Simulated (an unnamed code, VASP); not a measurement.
# Al16Au: VASP beside the unnamed code

INCAR

```
SYSTEM = Al16Au
  ALGO = Normal
  DIPOL = 0.5 0.5 0.301
  EDIFF = 1E-6
  ENCUT = 520
  GGA = PE
  IDIPOL = 3
  ISIF = 2
  ISMEAR = 0
  IVDW = 12
  LASPH = .True.
  LCHARG = .True.
  LDIPOL = .True.
  LELF = .True.
  LREAL = Auto
  LVACPOTAV = .True.
  LVHAR = .True.
  LWAVE = .False.
  NBANDS = 44
  NELM = 100
  PREC = Accurate
  SIGMA = 0.1
```

KPOINTS

```
k-points
0
Gamma
  5 4 1
  0 0 0
```

File POSCAR:

```
Al16Au
1.0
    5.6324246412      0.0000000000      0.0000000000
    0.0000000000      7.9654513166      0.0000000000
    0.0000000000      0.0000000000     21.2293510975
Al Au
16 1
Direct
    0.2500000000      0.2500000000      0.1884183827
    0.2500000000      0.7500000000      0.1884183827
    0.7500000000      0.2500000000      0.1884183827
    0.7500000000      0.7500000000      0.1884183827
    0.0000000000      0.0000000000      0.2547466541
    0.0000000000      0.5000000000      0.2547466541
    0.5000000000      0.0000000000      0.2547466541
    0.5000000000      0.5000000000      0.2547466541
    0.2500000000      0.2500000000      0.3240951258
    0.2500000000      0.7500000000      0.3240951258
    0.7500000000      0.2500000000      0.3240951258
    0.7500000000      0.7500000000      0.3240951258
    0.0000000000      0.0000000000      0.3876402562
    0.0000000000      0.5000000000      0.3876402562
    0.5000000000      0.0000000000      0.3876402562
    0.5000000000      0.5000000000      0.3876402562
    0.2500000000      0.2500000000      0.4912703667
```

Input for the unnamed code:

```yaml
crystal:
  lattice:
    - [5.6324246412, 0.0, 0.0]
    - [0.0, 7.9654513166, 0.0]
    - [0.0, 0.0, 21.2293510975]
  atoms:
    - { symbol: Al, position: [0.25, 0.25, 0.1884183827] }
    - { symbol: Al, position: [0.25, 0.75, 0.1884183827] }
    - { symbol: Al, position: [0.75, 0.25, 0.1884183827] }
    - { symbol: Al, position: [0.75, 0.75, 0.1884183827] }
    - { symbol: Al, position: [0.0, 0.0, 0.2547466541] }
    - { symbol: Al, position: [0.0, 0.5, 0.2547466541] }
    - { symbol: Al, position: [0.5, 0.0, 0.2547466541] }
    - { symbol: Al, position: [0.5, 0.5, 0.2547466541] }
    - { symbol: Al, position: [0.25, 0.25, 0.3240951258] }
    - { symbol: Al, position: [0.25, 0.75, 0.3240951258] }
    - { symbol: Al, position: [0.75, 0.25, 0.3240951258] }
    - { symbol: Al, position: [0.75, 0.75, 0.3240951258] }
    - { symbol: Al, position: [0.0, 0.0, 0.3876402562] }
    - { symbol: Al, position: [0.0, 0.5, 0.3876402562] }
    - { symbol: Al, position: [0.5, 0.0, 0.3876402562] }
    - { symbol: Al, position: [0.5, 0.5, 0.3876402562] }
    - { symbol: Au, position: [0.25, 0.25, 0.4912703667] }
basis:
  ecutwfc: 420
kpoints:
  mp_grid: { grid: [5, 4, 1] }
hamiltonian:
  xc: pbe
  dispersion: d3bj
scf:
  occupations: { method: gaussian, width: 0.1 }
output:
  forces: true
  eigenvalues: true
efield:
  axis: 3
  dipole_correction: true
  ramp_width: 0.04
```

Alike in both runs: task single point; functional PBE; dispersion D3(BJ); k mesh 5 × 4 × 1; occupations gaussian, width 0.1 eV; no spin polarisation.

|  | VASP | unnamed code |
| --- | --- | --- |
| version | VASP 6.6.1 | unnamed code |
| potentials or method | VASP PAW PBE potentials, release 64 (Al, Au) | scalar-relativistic, plane waves, PAW |
| plane-wave cutoff (eV) | 520 | 420 |
| valence electrons in the cell | 59 | 67 |

|  | VASP | unnamed code | unnamed code less VASP |
| --- | --- | --- | --- |
| gap on the k mesh at the Fermi level (eV) | none | none | - |
| rms of the force components (eV/Å) | 0.282 | 0.282 | -0.0001 |
| work function, face that differs most (eV) | 4.12 | 4.12 | -0.004 |

Atom by atom the forces differ by 0.002 eV/Å (rms over components). A gap of «none» marks a metal or a gap that the smearing closes. VASP's potentials hold 59 valence electrons a cell and the unnamed code's 67, so a difference there can come from the potentials and not from the codes.

Spin-orbit coupling is off throughout.

How long it took:

- unnamed code: 19 s of wall time on 1 thread of an Intel Xeon 6975P-C (Granite Rapids), started by `dft run input.yaml --threads 1 --pin off --max-ram 3072MiB --backend cpu --events-out ev --progress --plain --runs-dir out`.

Each time is that of a single run on a shared host, so it is rough. A time includes anything else that the run computed. The unnamed code was a development build.
